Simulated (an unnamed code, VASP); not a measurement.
# KBr in VASP and in the unnamed code

The input INCAR:

```
SYSTEM = KBr
PREC = Accurate
ENCUT = 520
EDIFF = 1E-6
ISMEAR = -1
SIGMA = 0.02
LREAL = .False.
LASPH = .True.
NELM = 60
ALGO = Normal
ISIF = 2
LWAVE = .False.
LCHARG = .False.
GGA = PE
NBANDS = 15
```

File KPOINTS:

```
regular mesh
0
Gamma
  6 6 6
  0 0 0
```

Contents of POSCAR:

```
KBr
1.0
    0.0000000000      3.4241007647      3.3022478201
    3.4241007647      0.0000000000      3.3022478201
    3.4241007647      3.4241007647      0.0000000000
K Br
1 1
Direct
    0.0000000000      0.0000000000      0.0000000000
    0.5000000000      0.5000000000      0.5000000000
```

Input for the unnamed code:

```yaml
crystal:
  lattice:
    - [0.0, 3.4241007647, 3.3022478201]
    - [3.4241007647, 0.0, 3.3022478201]
    - [3.4241007647, 3.4241007647, 0.0]
  atoms:
    - { symbol: K, position: [0.0, 0.0, 0.0] }
    - { symbol: Br, position: [0.5, 0.5, 0.5] }
kpoints:
  mp_grid: { grid: [6, 6, 6] }
  band_path:
    path:
      - [0.0, 0.0, 0.0]
      - [0.5, 0.0, 0.5]
      - [0.625, 0.25, 0.625]
      - [0.375, 0.375, 0.75]
      - [0.5, 0.5, 0.5]
      - [0.5, 0.25, 0.75]
    npoints: 1
hamiltonian:
  xc: pbe
scf:
  occupations: { method: fermi_dirac, width: 0.02 }
  n_extra_bands: 4
output:
  forces: true
  stress: true
  eigenvalues: true
```

Change from the starting cell: biaxial_xy strain +3.7%.

Alike in both runs: task single point; functional PBE; k mesh 6 × 6 × 6; occupations fermi-dirac, width 0.02 eV; no spin polarisation.

|  | VASP | unnamed code |
| --- | --- | --- |
| version | VASP 6.6.1 | unnamed code |
| potentials or method | VASP PAW PBE potentials, release 64 (K_sv, Br) | plane waves, PAW |
| plane-wave cutoff (eV) | 520 | 420 |
| valence electrons in the cell | 16 | 16 |

The unnamed code gave:

```
gap on the k mesh at the Fermi level (eV)                     : 4.24
pressure (GPa)                                                : -0.3
traceless stress, the component that is largest in VASP (GPa) : 0.57
```

Problem. Estimate VASP's values.

Solution. gap on the k mesh at the Fermi level (eV): 4.24; pressure (GPa): -0.3; traceless stress, the component that is largest in VASP (GPa): 0.58.

The functional is the same, so the differences come from potentials, cutoffs and numerics.
